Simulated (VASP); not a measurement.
A run of VASP 6.6.1 is set up as follows.

File INCAR:

```
SYSTEM = Si
  PREC = Accurate
  ENCUT = 500
  EDIFF = 1E-6
  ISMEAR = 0
  SIGMA = 0.02
  LREAL = .FALSE.
  LASPH = .TRUE.
  NELM = 120
  ALGO = Normal
  ISIF = 2
  LWAVE = .FALSE.
  LCHARG = .FALSE.
  GGA = CA
  NBANDS = 11
  GGA_COMPAT = .FALSE.
```

File KPOINTS:

```
regular mesh
0
G
  12 12 12
  0 0 0
```

POSCAR

```
Si
1.0
    0.0000000000      2.7007329044      2.7007329044
    2.7007329044      0.0000000000      2.7007329044
    2.7007329044      2.7007329044      0.0000000000
Si
2
Direct
    0.0000000000      0.0000000000      0.0000000000
    0.2500000000      0.2500000000      0.2500000000
```

Potentials or basis: VASP PAW LDA potentials, release 64 (Si).

Run with:

```sh
$ cat potpaw_LDA.64/Si/POTCAR > POTCAR
$ mpirun -np 1 vasp_std > vasp.out
```

**Question.** Estimate the pressure.

**Answer.** 0.1 GPa.

**Question.** Estimate the band gap on the k mesh.

**Answer.** 0.44 eV (least direct gap 2.53 eV).

A k mesh can miss the band edges.

Cost: the LDA single point behind this (2 atoms in its input) took 14 s of wall time on one MPI rank of Intel Xeon (Emerald Rapids). The host was shared with other jobs.
